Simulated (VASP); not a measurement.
# TlSbO2: single point with PBE

Crystal: TlSbO2.

```xyz
4
Lattice="1.7581 1.0151 6.4759 -1.7581 1.0151 6.4759 0.0000 -2.0301 6.4759" Properties=species:S:1:pos:R:3 pbc="T T T"
Tl    1.7581    1.0151    6.4759
Sb    0.0000    0.0000    9.7139
O     0.0000    0.0000    4.4125
O     0.0000    0.0000   15.0153
```

* Program: VASP 6.6.1
* Task: single point
* Functional: PBE
* Potentials or basis: VASP PAW PBE potentials, release 64 (Tl_d, Sb, O)
* Cutoff: 520 eV
* k mesh: 8 × 8 × 8
* Occupations: fermi-dirac, width 0.02 eV
* Spin: no spin polarisation
* Dipole correction: no
* Further INCAR settings: ALGO = Normal; EDIFF = 1e-06; NBANDS = 23

| Quantity | Value |
| --- | --- |
| Pressure | 2.3 GPa |
| Largest force | 0.086 eV/Å |
| Band gap on the k mesh | zero (bands 15 and 16 overlap by 0.16 eV) |

Forces in eV/Å, atoms in the order of the input:
```
Tl   0.000  0.000  0.000
Sb   0.000  0.000  0.000
O    0.000  0.000  0.086
O    0.000  0.000 -0.086
```

Stress tensor (GPa, compression positive):
```
2.19 0.00 0.00
0.00 2.19 0.00
0.00 0.00 2.39
```

Levels at points of the mesh, in eV from the Fermi level:
```
           k point  band 11  band 12  band 13  band 14  band 15  band 16  band 17  band 18  band 19  band 20
(0.00, 0.00, 0.00)    -3.26    -3.26    -2.99    -2.99    -0.45    -0.19     4.39     4.39     5.96     9.57
(0.50, 0.00, 0.00)    -4.54    -3.61    -2.96    -2.45    -1.00     0.81     2.16     4.63     4.96     5.54
(0.50, 0.50, 0.00)    -4.48    -4.03    -2.80    -2.58    -0.62     0.14     2.99     4.56     5.20     5.74
(0.50, 0.50, 0.50)    -3.22    -3.05    -3.05    -2.59    -1.60     0.98     4.28     4.57     4.57     8.75
```

Run time: 110 s on 1 thread of Intel(R) Xeon(R) 6975P-C (Granite Rapids) (shared host), peak memory 0.41 GiB.

Caveat: spin-orbit coupling is left out, which moves the levels of the heavy elements.
